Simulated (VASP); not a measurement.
# Ag3O4 (Pm-3m) in VASP: single point with PBE

Aim: the single point of Ag3O4 with PBE.

Everything below comes from runs of VASP 6.6.1. Logs are shortened: lines on timing, memory, paths and dates and some standing lists are left out, and cuts for length are marked.

## (1) The cell of the first run

The structure is cubic, space group Pm-3m (No. 221). The conventional cell has a = 4.289 Å, b = 4.289 Å, c = 4.289 Å, α = 90.00°, β = 90.00°, γ = 90.00°. Ag (site symmetry 4/mmm) has 6 O at 2.14 Å within 2.8 Å. O (site symmetry m-3m) has 6 Ag at 2.14 Å within 2.8 Å. O (site symmetry 4/mmm) has 4 Ag at 2.14 Å within 2.8 Å.

The cell was built from a structure type or drawn by symmetry, and may not be a known phase.

## (2) Single point, PBE

INCAR reads:

```
SYSTEM = Ag3O4
PREC = Accurate
ENCUT = 520
EDIFF = 1E-6
ISMEAR = 0
SIGMA = 0.1
LREAL = .FALSE.
LASPH = .TRUE.
NELM = 60
ALGO = Normal
ISIF = 2
LWAVE = .FALSE.
LCHARG = .TRUE.
GGA = PE
LELF = .TRUE.
LVHAR = .TRUE.
NBANDS = 38
```

KPOINTS reads:

```
Automatic mesh
0
G
  4 4 4
  0 0 0
```

POSCAR reads:

```
Ag3O4
1.0
    4.2890295700      0.0000000000      0.0000000000
    0.0000000000      4.2890295700      0.0000000000
    0.0000000000      0.0000000000      4.2890295700
Ag O
3 4
Direct
    0.5000000000      0.5000000000      0.0000000000
    0.0000000000      0.5000000000      0.5000000000
    0.5000000000      0.0000000000      0.5000000000
    0.5000000000      0.5000000000      0.5000000000
    0.5000000000      0.0000000000      0.0000000000
    0.0000000000      0.5000000000      0.0000000000
    0.0000000000      0.0000000000      0.5000000000
```

Potentials or basis: VASP PAW PBE potentials, release 64 (Ag, O).

The run is started by

```bash
$ cat potpaw_PBE.64/Ag/POTCAR potpaw_PBE.64/O/POTCAR > POTCAR
$ mpirun -np 1 vasp_std > vasp.out
```

OUTCAR:

```text
SYSTEM = Ag3O4
   PREC = Accurate
   ENCUT = 520
   EDIFF = 1E-6
   ISMEAR = 0
   LREAL = .FALSE.
   LASPH = .TRUE.
   NELM = 60
   ISIF = 2
   GGA = PE

 ion  position               nearest neighbor table
   1  0.500  0.500  0.000-   4 2.14   5 2.14   6 2.14   4 2.14   5 2.14   6 2.14   3 3.03   3 3.03
                             3 3.03   2 3.03   3 3.03   2 3.03   2 3.03   2 3.03
   2  0.000  0.500  0.500-   4 2.14   6 2.14   7 2.14   6 2.14   7 2.14   4 2.14   3 3.03   3 3.03
                             1 3.03   1 3.03   3 3.03   1 3.03   1 3.03   3 3.03
   3  0.500  0.000  0.500-   4 2.14   5 2.14   7 2.14   5 2.14   4 2.14   7 2.14   2 3.03   1 3.03
                             2 3.03   1 3.03   1 3.03   2 3.03   1 3.03   2 3.03
   4  0.500  0.500  0.500-   1 2.14   2 2.14   3 2.14   1 2.14   3 2.14   2 2.14
   5  0.500  0.000  0.000-   1 2.14   3 2.14   3 2.14   1 2.14
   6  0.000  0.500  0.000-   1 2.14   2 2.14   2 2.14   1 2.14
   7  0.000  0.000  0.500-   2 2.14   3 2.14   2 2.14   3 2.14

  LATTYP: Found a simple cubic cell.
 ALAT       =     4.2890295700

  Lattice vectors:

 A1 = (   4.2890295700,   0.0000000000,   0.0000000000)
 A2 = (   0.0000000000,   4.2890295700,   0.0000000000)
 A3 = (   0.0000000000,   0.0000000000,   4.2890295700)

Analysis of symmetry for initial positions (statically):
=====================================================================
 Subroutine PRICEL returns:
 Original cell was already a primitive cell.

 Routine SETGRP: Setting up the symmetry group for a
 simple cubic supercell.

 Subroutine GETGRP returns: Found 48 space group operations
 (whereof 48 operations were pure point group operations)
 out of a pool of 48 trial point group operations.

The static configuration has the point symmetry O_h .

Analysis of symmetry for dynamics (positions and initial velocities):
=====================================================================
 Subroutine PRICEL returns:
 Original cell was already a primitive cell.

 Routine SETGRP: Setting up the symmetry group for a
 simple cubic supercell.

 Subroutine GETGRP returns: Found 48 space group operations
 (whereof 48 operations were pure point group operations)
 out of a pool of 48 trial point group operations.

The dynamic configuration has the point symmetry O_h .

 Subroutine INISYM returns: Found 48 space group operations
 (whereof 48 operations are pure point group operations),
 and found     1 'primitive' translations

----------------------------------------------------------------------------------------

                                     Primitive cell

  volume of cell :      78.9000

  direct lattice vectors                    reciprocal lattice vectors
     4.289029570  0.000000000  0.000000000     0.233152974  0.000000000  0.000000000
     0.000000000  4.289029570  0.000000000     0.000000000  0.233152974  0.000000000
     0.000000000  0.000000000  4.289029570     0.000000000  0.000000000  0.233152974

  length of vectors
     4.289029570  4.289029570  4.289029570     0.233152974  0.233152974  0.233152974

  position of ions in fractional coordinates (direct lattice)
     0.500000000  0.500000000  0.000000000
     0.000000000  0.500000000  0.500000000
     0.500000000  0.000000000  0.500000000
     0.500000000  0.500000000  0.500000000
     0.500000000  0.000000000  0.000000000
     0.000000000  0.500000000  0.000000000
     0.000000000  0.000000000  0.500000000

  ion indices of the primitive-cell ions
   primitive index   ion index
                 1           1
                 2           2
                 3           3
                 4           4
                 5           5
                 6           6
                 7           7

----------------------------------------------------------------------------------------

 KPOINTS: Automatic mesh

Automatic generation of k-mesh.
 Grid dimensions read from file:
 generate k-points for:    4    4    4

 Generating k-lattice:

  Cartesian coordinates                     Fractional coordinates (reciprocal lattice)
     0.058288244  0.000000000  0.000000000     0.250000000  0.000000000  0.000000000
     0.000000000  0.058288244  0.000000000     0.000000000  0.250000000  0.000000000
     0.000000000  0.000000000  0.058288244     0.000000000  0.000000000  0.250000000

  Length of vectors
     0.058288244  0.058288244  0.058288244

  Shift w.r.t. Gamma in fractional coordinates (k-lattice)
     0.000000000  0.000000000  0.000000000

 Subroutine IBZKPT returns following result:
 ===========================================

 Found     10 irreducible k-points:

 Following reciprocal coordinates:
            Coordinates               Weight
  0.000000  0.000000  0.000000      1.000000
  0.250000  0.000000  0.000000      6.000000
  0.500000  0.000000  0.000000      3.000000
  0.250000  0.250000  0.000000     12.000000
  0.500000  0.250000  0.000000     12.000000
  0.500000  0.500000  0.000000      3.000000
  0.250000  0.250000  0.250000      8.000000
  0.500000  0.250000  0.250000     12.000000
  0.500000  0.500000  0.250000      6.000000
  0.500000  0.500000  0.500000      1.000000
   k-points           NKPTS =     10   k-points in BZ     NKDIM =     10   number of bands    NBANDS=     38
   number of dos      NEDOS =    301   number of ions     NIONS =      7
   total plane-waves  NPLWV =  32768
   dimension x,y,z NGX =    32 NGY =   32 NGZ =   32
   dimension x,y,z NGXF=    64 NGYF=   64 NGZF=   64
   ions per type =               3   4
   NGX,Y,Z   is equivalent  to a cutoff of  12.40, 12.40, 12.40 a.u.
   NGXF,Y,Z  is equivalent  to a cutoff of  24.81, 24.81, 24.81 a.u.
 SYSTEM =  Ag3O4
   PREC   = accura    normal or accurate (medium, high low for compatibility)
   ISTART =      0    job   : 0-new  1-cont  2-samecut
   ICHARG =      2    charge: 1-file 2-atom 10-const
   ISPIN  =      1    spin polarized calculation?
   LNONCOLLINEAR =      F non collinear calculations
   LSORBIT =      F    spin-orbit coupling
   LASPH  =      T    aspherical Exc in radial PAW
   ENCUT  =  520.0 eV  38.22 Ry    6.18 a.u.   7.97  7.97  7.97*2*pi/ulx,y,z
   NELM   =     60;   NELMIN=  2; NELMDL= -5     # of ELM steps
   EDIFF  = 0.1E-05   stopping-criterion for ELM
   LREAL  =      F    real-space projection
   EDIFFG = 0.1E-04   stopping-criterion for IOM
   NSW    =      0    number of steps for IOM
   IBRION =     -1    ionic relax: 0-MD 1-quasi-New 2-CG
   NFREE  =      0    steps in history (QN), initial steepest desc. (CG)
   ISIF   =      2    stress and relaxation
   ISYM   =      2    0-nonsym 1-usesym 2-fastsym
   POTIM  = 0.5000    time-step for ionic-motion
   TEBEG  =    0.0;   TEEND  =   0.0 temperature during run
   PSTRESS=    0.0 pullay stress
   NELECT =      57.0000    total number of electrons
   NUPDOWN=      -1.0000    fix difference up-down
   EMIN   =  10.00;   EMAX   =-10.00  energy-range for DOS
   EFERMI =   0.00;   METHOD = LEGACY
   ISMEAR =     0;   SIGMA  =   0.10  broadening in eV -4-tet -1-fermi 0-gaus
   EFERMI_NEDOS =   21; number of points for ismear=-14 and -15
   IALGO  =     38    algorithm
   IMIX   =      4    mixing-type and parameters
     AMIX     =   0.40;   BMIX     =  1.00
     AMIX_MAG =   1.60;   BMIX_MAG =  1.00
  volume/ion in A,a.u.               =      11.27        76.06
  Fermi-wavevector in a.u.,A,eV,Ry     =   1.468951  2.775916 29.358897  2.157818
  Thomas-Fermi vector in A             =   2.584387
   LORBIT       =      0    0 simple, 1 ext, 2 COOP (PROOUT), +10 PAW based schemes
   GGA     = PE    functional components
   LHFCALC =     F    Hartree Fock is set to
   AEXX    =    0.0000 exact exchange contribution
   IVDW    =     0    specifies the selected vdW correction
   LEPSILON=     F    determine dielectric tensor
   LRPA    =     F    only Hartree local field effects (RPA)
 non-spin polarized calculation
 Gauss-broadening in eV      SIGMA  =   0.10
  energy-cutoff  :      520.00
  volume of cell :       78.90
 maximum number of plane-waves:      2176
 NGX is ok and might be reduce to    32
   NGX = 15   NGY = 15   NGZ = 15

 number of electron      56.9999945 magnetization

 Free energy of the ion-electron system (eV)
  ---------------------------------------------------
  ext. energy  EPLUGINS =         0.00000000
  ---------------------------------------------------
  free energy    TOTEN  =       -25.41145175 eV

  energy without entropy =      -25.38531367  energy(sigma->0) =      -25.39838271

 E-fermi :   6.0958     XC(G=0): -11.9991

 val. band max:        5.8862543621   @ k =   0.5000   0.5000   0.5000
 cond. band min:       6.0989224391   @ k =   0.5000   0.5000   0.2500
 fundamental gap:      0.2126680770
 Fermi energy:         6.0957708486

 k-point     1 :       0.0000    0.0000    0.0000
  band No.  band energies     occupation
      1     -13.3880      2.00000
      2     -11.9486      2.00000
      3     -11.4150      2.00000
      4     -11.4150      2.00000
      5       0.7245      2.00000
      6       0.7245      2.00000
[... 30 lines left out ...]
     37      17.4918      0.00000
     38      17.4918      0.00000

 k-point     2 :       0.2500    0.0000    0.0000
  band No.  band energies     occupation
      1     -13.2600      2.00000
      2     -11.8390      2.00000
      3     -11.4617      2.00000
      4     -11.3033      2.00000
      5      -0.3422      2.00000
      6       0.4089      2.00000
[... 30 lines left out ...]
     37      17.4607      0.00000
     38      18.6978      0.00000

 k-point     3 :       0.5000    0.0000    0.0000
  band No.  band energies     occupation
      1     -13.1224      2.00000
      2     -11.6438      2.00000
      3     -11.5967      2.00000
      4     -11.1856      2.00000
      5      -1.0072      2.00000
      6      -0.5403      2.00000
[... 30 lines left out ...]
     37      17.8832      0.00000
[... 207 lines left out ...]
 k-point     9 :       0.5000    0.5000    0.2500
  band No.  band energies     occupation
      1     -12.7795      2.00000
      2     -11.2915      2.00000
      3     -11.2915      2.00000
      4     -11.1730      2.00000
      5      -1.6943      2.00000
      6      -1.6943      2.00000
[... 30 lines left out ...]
     37      17.0695      0.00000
     38      17.0695      0.00000

 k-point    10 :       0.5000    0.5000    0.5000
  band No.  band energies     occupation
      1     -12.6694      2.00000
      2     -11.1657      2.00000
      3     -11.1657      2.00000
      4     -11.1657      2.00000
      5      -1.9068      2.00000
      6      -1.9068      2.00000
[... 30 lines left out ...]
     37      16.8068      0.00000
     38      16.8068      0.00000

------------------------ aborting loop because EDIFF is reached ----------------------------------------

  FORCE on cell =-STRESS in cart. coord.  units (eV):
  Direction    XX          YY          ZZ          XY          YZ          ZX
  --------------------------------------------------------------------------------------
  -------------------------------------------------------------------------------------
  Total       10.9993292     10.9993292     10.9993292     -0.0000000     -0.0000000      0.0000000
  in kB      223.3570484    223.3570484    223.3570484     -0.0000000     -0.0000000      0.0000000
  external PRESSURE =     223.3570484 kB  Pullay stress =       0.0000000 kB

 VOLUME and BASIS-vectors are now :
 -----------------------------------------------------------------------------
  energy-cutoff  :      520.00
  volume of cell :       78.90
      direct lattice vectors                 reciprocal lattice vectors
     4.289029570  0.000000000  0.000000000     0.233152974  0.000000000  0.000000000
     0.000000000  4.289029570  0.000000000     0.000000000  0.233152974  0.000000000
     0.000000000  0.000000000  4.289029570     0.000000000  0.000000000  0.233152974

 POSITION                                       TOTAL-FORCE (eV/Angst)
 -----------------------------------------------------------------------------------
      2.14451      2.14451      0.00000         0.000000      0.000000      0.000000
      0.00000      2.14451      2.14451         0.000000      0.000000      0.000000
      2.14451      0.00000      2.14451         0.000000      0.000000      0.000000
      2.14451      2.14451      2.14451         0.000000      0.000000      0.000000
      2.14451      0.00000      0.00000         0.000000      0.000000      0.000000
      0.00000      2.14451      0.00000         0.000000      0.000000      0.000000
      0.00000      0.00000      2.14451         0.000000      0.000000      0.000000
 -----------------------------------------------------------------------------------
    total drift:                                0.000000     -0.000000     -0.000000

  FREE ENERGIE OF THE ION-ELECTRON SYSTEM (eV)
  ---------------------------------------------------
  free  energy   TOTEN  =       -25.4114517474 eV

  energy  without entropy=      -25.3853136714  energy(sigma->0) =      -25.39838271
```

It took 15 s on 1 thread of Intel Xeon 6975P-C (Granite Rapids), shared host; peak memory 0.18 GiB.

Results:

| Item | Value |
| --- | --- |
| Free energy | -25.4115 eV |
| Pressure | 22.3 GPa |
| Band gap on the k mesh | zero (an odd number of electrons rules out a gap without spin polarisation) |

Levels at points of the mesh, in eV from the Fermi level:
| k point | band 26 | band 27 | band 28 | band 29 | band 30 | band 31 |
| --- | --- | --- | --- | --- | --- | --- |
| (0.00, 0.00, 0.00) | -2.84 | -2.84 | -2.46 | -1.20 | -1.20 | -1.20 |
| (0.50, 0.00, 0.00) | -1.94 | -0.98 | -0.78 | -0.69 | -0.69 | -0.27 |
| (0.50, 0.50, 0.00) | -1.12 | -0.77 | -0.34 | 1.40 | 1.40 | 1.63 |
| (0.50, 0.50, 0.50) | 1.33 | 1.33 | 1.33 | 1.76 | 1.76 | 1.76 |

Caveat: the k points lie up to 0.37 Å⁻¹ apart, too coarse for converged energies and pressures of a metal; an odd number of electrons without spin polarisation forces a metal; a magnetic or distorted state may lie lower.
